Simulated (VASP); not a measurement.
# ZrIn2Se3 (P-4m2) in VASP: relaxation of cell and atoms with PBE

Aim: the relaxation of cell and atoms of ZrIn2Se3 with PBE.

All numbers are computed with VASP 6.6.1; they aren't measurements. Logs are shortened: lines on timing, memory, paths and dates and some standing lists are left out, and cuts for length are marked.

## 1. The cell of the first run

Symmetry: P-4m2, No. 115, tetragonal system. The conventional cell has a = 3.913 Å, b = 3.913 Å, c = 9.191 Å, α = 90.00°, β = 90.00°, γ = 90.00°. Zr (site symmetry -4m2) has 4 Se at 2.77 Å and 4 In at 3.39 Å within 3.6 Å. Within 3.7 Å of In (site symmetry 2mm) lie 7 Se at 2.83 to 3.39 Å and 2 Zr at 3.39 Å. Within 3.7 Å of Se (site symmetry 2mm) lie 5 In at 2.83 to 3.05 Å and 4 Se at 3.69 Å. Se (site symmetry -4m2) has 4 Zr at 2.77 Å and 4 In at 3.39 Å within 3.6 Å.

The cell was generated, and may not be a known phase.

## 2. Relaxation of cell and atoms, PBE

INCAR reads:

```
PREC = Accurate
ENCUT = 600
EDIFF = 1E-6
ISMEAR = 0
SIGMA = 0.1
LREAL = F
LASPH = T
NELM = 80
ALGO = Normal
ISIF = 3
LWAVE = F
LCHARG = F
GGA = PE
IBRION = 2
NSW = 100
EDIFFG = -0.01
```

KPOINTS reads:

```
Automatic mesh
0
Gamma
  10 10 4
```

POSCAR reads:

```
ZrIn2Se3
1.0
    3.9134235458      0.0000000000      0.0000000000
    0.0000000000      3.9134235458      0.0000000000
    0.0000000000      0.0000000000      9.1912808353
Zr In Se
1 2 3
Direct
    0.5000000000      0.5000000000      0.0000000000
    0.5000000000      0.0000000000      0.6988925941
    0.0000000000      0.5000000000      0.3011074059
    0.5000000000      0.0000000000      0.3668272455
    0.0000000000      0.5000000000      0.6331727545
    0.0000000000      0.0000000000      0.0000000000
```

Potentials or basis: VASP PAW PBE potentials, release 64 (Zr_sv, In_d, Se).

Launch:

```console
cat potpaw_PBE.64/Zr_sv/POTCAR potpaw_PBE.64/In_d/POTCAR potpaw_PBE.64/Se/POTCAR > POTCAR
mpirun -np 1 vasp_std > vasp.out
```

OUTCAR:

```text
PREC = Accurate
   ENCUT = 600
   EDIFF = 1E-6
   ISMEAR = 0
   LREAL = F
   LASPH = T
   NELM = 80
   ISIF = 3
   GGA = PE
   IBRION = 2
   NSW = 100
   EDIFFG = -0.01

 ion  position               nearest neighbor table
   1  0.500  0.500  0.000-   6 2.77   6 2.77   6 2.77   6 2.77   3 3.39   3 3.39   2 3.39   2 3.39

   2  0.500  0.000  0.699-   5 2.83   5 2.83   5 2.83   5 2.83   4 3.05   1 3.39   6 3.39   6 3.39
                             1 3.39
   3  0.000  0.500  0.301-   4 2.83   4 2.83   4 2.83   4 2.83   5 3.05   6 3.39   1 3.39   6 3.39
                             1 3.39
   4  0.500  0.000  0.367-   3 2.83   3 2.83   3 2.83   3 2.83   2 3.05
   5  0.000  0.500  0.633-   2 2.83   2 2.83   2 2.83   2 2.83   3 3.05
   6  0.000  0.000  0.000-   1 2.77   1 2.77   1 2.77   1 2.77   3 3.39   3 3.39   2 3.39   2 3.39

  LATTYP: Found a simple tetragonal cell.
 ALAT       =     3.9134235458
 C/A-ratio  =     2.3486547591

  Lattice vectors:

 A1 = (   3.9134235458,   0.0000000000,   0.0000000000)
 A2 = (   0.0000000000,   3.9134235458,   0.0000000000)
 A3 = (   0.0000000000,   0.0000000000,   9.1912808353)

Analysis of symmetry for initial positions (statically):
=====================================================================
 Subroutine PRICEL returns:
 Original cell was already a primitive cell.

 Routine SETGRP: Setting up the symmetry group for a
 simple tetragonal supercell.

 Subroutine GETGRP returns: Found  8 space group operations
 (whereof  8 operations were pure point group operations)
 out of a pool of 16 trial point group operations.

The static configuration has the point symmetry D_2d.

Analysis of symmetry for dynamics (positions and initial velocities):
=====================================================================
 Subroutine PRICEL returns:
 Original cell was already a primitive cell.

 Routine SETGRP: Setting up the symmetry group for a
 simple tetragonal supercell.

 Subroutine GETGRP returns: Found  8 space group operations
 (whereof  8 operations were pure point group operations)
 out of a pool of 16 trial point group operations.

The dynamic configuration has the point symmetry D_2d.

 Subroutine INISYM returns: Found  8 space group operations
 (whereof  8 operations are pure point group operations),
[... 108 lines left out ...]
   IBRION =      2    ionic relax: 0-MD 1-quasi-New 2-CG
   NFREE  =      1    steps in history (QN), initial steepest desc. (CG)
   ISIF   =      3    stress and relaxation
   ISYM   =      2    0-nonsym 1-usesym 2-fastsym
   POTIM  = 0.5000    time-step for ionic-motion
   TEBEG  =    0.0;   TEEND  =   0.0 temperature during run
   PSTRESS=    0.0 pullay stress
   NELECT =      56.0000    total number of electrons
   NUPDOWN=      -1.0000    fix difference up-down
   EMIN   =  10.00;   EMAX   =-10.00  energy-range for DOS
   EFERMI =   0.00;   METHOD = LEGACY
   ISMEAR =     0;   SIGMA  =   0.10  broadening in eV -4-tet -1-fermi 0-gaus
   EFERMI_NEDOS =   21; number of points for ismear=-14 and -15
   IALGO  =     38    algorithm
   IMIX   =      4    mixing-type and parameters
     AMIX     =   0.40;   BMIX     =  1.00
     AMIX_MAG =   1.60;   BMIX_MAG =  1.00
  volume/ion in A,a.u.               =      23.46       158.32
  Fermi-wavevector in a.u.,A,eV,Ry     =   1.204040  2.275306 19.724535  1.449712
  Thomas-Fermi vector in A             =   2.339776
   LORBIT       =      0    0 simple, 1 ext, 2 COOP (PROOUT), +10 PAW based schemes
   GGA     = PE    functional components
   LHFCALC =     F    Hartree Fock is set to
   AEXX    =    0.0000 exact exchange contribution
   IVDW    =     0    specifies the selected vdW correction
   LEPSILON=     F    determine dielectric tensor
   LRPA    =     F    only Hartree local field effects (RPA)
 conjugate gradient relaxation of ions
 non-spin polarized calculation
 Gauss-broadening in eV      SIGMA  =   0.10
  energy-cutoff  :      600.00
  volume of cell :      140.76
 maximum number of plane-waves:      4722
 NGX is ok and might be reduce to    32

--------------------------------------- Ionic step        1  -------------------------------------------

 number of electron      55.9999990 magnetization

 Free energy of the ion-electron system (eV)
  ---------------------------------------------------
  ext. energy  EPLUGINS =         0.00000000
  ---------------------------------------------------
  free energy    TOTEN  =       -26.65405955 eV

  energy without entropy =      -26.63635402  energy(sigma->0) =      -26.64520678

------------------------ aborting loop because EDIFF is reached ----------------------------------------

  FORCE on cell =-STRESS in cart. coord.  units (eV):
  Direction    XX          YY          ZZ          XY          YZ          ZX
  --------------------------------------------------------------------------------------
  -------------------------------------------------------------------------------------
  Total        0.2351531      0.2351531      0.2448927      0.0000000      0.0000000      0.0000000
  in kB        2.6765264      2.6765264      2.7873838      0.0000000      0.0000000      0.0000000
  external PRESSURE =       2.7134789 kB  Pullay stress =       0.0000000 kB
[... 147 lines left out ...]
--------------------------------------- Ionic step        5  -------------------------------------------

 number of electron      55.9999991 magnetization

 Free energy of the ion-electron system (eV)
  ---------------------------------------------------
  ext. energy  EPLUGINS =         0.00000000
  ---------------------------------------------------
  free energy    TOTEN  =       -26.65486642 eV

  energy without entropy =      -26.63717244  energy(sigma->0) =      -26.64601943

 E-fermi :   6.8642     XC(G=0): -10.2401

 val. band max:        6.8591351003   @ k =   0.2000   0.2000   0.2500
 cond. band min:       6.8671014418   @ k =   0.2000   0.2000   0.5000
 fundamental gap:      0.0079663415
 Fermi energy:         6.8641679386

 k-point     1 :       0.0000    0.0000    0.0000
  band No.  band energies     occupation
      1     -43.5006      2.00000
      2     -21.4950      2.00000
      3     -21.4902      2.00000
      4     -21.4902      2.00000
      5      -8.1438      2.00000
      6      -8.0398      2.00000
[... 853 lines left out ...]
     32       7.9037      0.00000
     33       8.4172      0.00000

 [... further k-points ...]

------------------------ aborting loop because EDIFF is reached ----------------------------------------

  FORCE on cell =-STRESS in cart. coord.  units (eV):
  Direction    XX          YY          ZZ          XY          YZ          ZX
  --------------------------------------------------------------------------------------
  -------------------------------------------------------------------------------------
  Total        0.0155322      0.0155322     -0.0035556      0.0000000      0.0000000      0.0000000
  in kB        0.1758514      0.1758514     -0.0402560      0.0000000      0.0000000      0.0000000
  external PRESSURE =       0.1038156 kB  Pullay stress =       0.0000000 kB
[... 21 lines left out ...]
  FREE ENERGIE OF THE ION-ELECTRON SYSTEM (eV)
  ---------------------------------------------------
  free  energy   TOTEN  =       -26.6548664232 eV

  energy  without entropy=      -26.6371724356  energy(sigma->0) =      -26.64601943

 reached required accuracy - stopping structural energy minimisation
```

OSZICAR:

```text
N       E                     dE             d eps       ncg     rms          rms(c)
DAV:   1     0.622685115774E+03    0.62269E+03   -0.28445E+04  4158   0.210E+03
DAV:   2     0.622607860552E+02   -0.56042E+03   -0.55098E+03  4207   0.526E+02
DAV:   3    -0.213694725112E+02   -0.83630E+02   -0.82306E+02  5380   0.197E+02
DAV:   4    -0.284200958678E+02   -0.70506E+01   -0.69939E+01  6643   0.448E+01
[... 41 lines left out ...]
DAV:   3    -0.266549895551E+02    0.56167E-03   -0.15112E-03  5602   0.274E-01    0.648E-02
DAV:   4    -0.266548844267E+02    0.10513E-03   -0.55712E-04  6023   0.130E-01    0.347E-02
DAV:   5    -0.266548700208E+02    0.14406E-04   -0.89955E-05  6298   0.517E-02    0.207E-02
DAV:   6    -0.266548664549E+02    0.35658E-05   -0.10079E-05  6097   0.268E-02    0.623E-03
DAV:   7    -0.266548664232E+02    0.31676E-07   -0.16538E-06  2650   0.947E-03
   5 F= -.26654866E+02 E0= -.26646019E+02  d E =-.294072E-03
```

CONTCAR:

```text
ZrIn2Se3
   1.00000000000000
     3.9153874550359724    0.0000000000000000    0.0000000000000000
     0.0000000000000000    3.9153874550359724    0.0000000000000000
     0.0000000000000000    0.0000000000000000    9.2309792921633225
  Zr              In              Se
     1     2     3
Direct
     0.5000000000000000    0.5000000000000000    1.0000000000000000
     0.5000000000000000    1.0000000000000000    0.6988544087847144
     0.0000000000000000    0.5000000000000000    0.3011455912152856
     0.5000000000000000    1.0000000000000000    0.3661312598273278
     0.0000000000000000    0.5000000000000000    0.6338687401726723
     0.0000000000000000    1.0000000000000000    0.0000000000000000

  0.00000000E+00  0.00000000E+00  0.00000000E+00
  0.00000000E+00  0.00000000E+00  0.00000000E+00
  0.00000000E+00  0.00000000E+00  0.00000000E+00
  0.00000000E+00  0.00000000E+00  0.00000000E+00
  0.00000000E+00  0.00000000E+00  0.00000000E+00
  0.00000000E+00  0.00000000E+00  0.00000000E+00
```

Run time: 9 min. Hardware: 1 thread of Intel Xeon 6975P-C (Granite Rapids), shared host; peak memory 0.52 GiB.

What came out:

- Free energy: -26.6549 eV
- Relaxed volume: 23.59 Å³/atom
- Relaxed cell: a = 3.915 Å, b = 3.915 Å, c = 9.231 Å, α = 90.00°, β = 90.00°, γ = 90.00°
- Space group after relaxing (to 0.1 Å): P-4m2 (No. 115)
- Energy gained by relaxing: 0.1 meV/atom
- Ionic steps: 5
- Pressure after relaxing: 0.0 GPa
- Largest force after relaxing: 0.010 eV/Å
- Band gap on the k mesh: zero (bands 28 and 29 overlap by 1.18 eV)

Forces in eV/Å, atoms in the order of the input:
```
Zr   0.000  0.000  0.000
In   0.000  0.000  0.010
In   0.000  0.000 -0.010
Se   0.000  0.000 -0.008
Se   0.000  0.000  0.008
Se   0.000  0.000  0.000
```

The path:
| step | energy change (eV) | largest force (eV/Å) | pressure (GPa) | volume (Å³) |
| --- | --- | --- | --- | --- |
| 1 | 0.0000 | 0.0270 | 0.27 | 140.76 |
| 2 | -0.0004 | 0.0274 | -0.11 | 141.57 |
| 3 | -0.0005 | 0.0271 | -0.01 | 141.35 |
| 4 | -0.0006 | 0.0221 | -0.01 | 141.39 |
| 5 | -0.0008 | 0.0100 | 0.01 | 141.51 |

Final structure:
```
Zr In Se
1.0
     3.91539    0.00000    0.00000
     0.00000    3.91539    0.00000
     0.00000    0.00000    9.23098
Zr In Se
1 2 3
Direct
  0.50000 0.50000 0.00000
  0.50000 0.00000 0.69885
  0.00000 0.50000 0.30115
  0.50000 0.00000 0.36613
  0.00000 0.50000 0.63387
  0.00000 0.00000 0.00000
```

Caveat: spin-orbit coupling is left out, which moves the levels of the heavy elements.
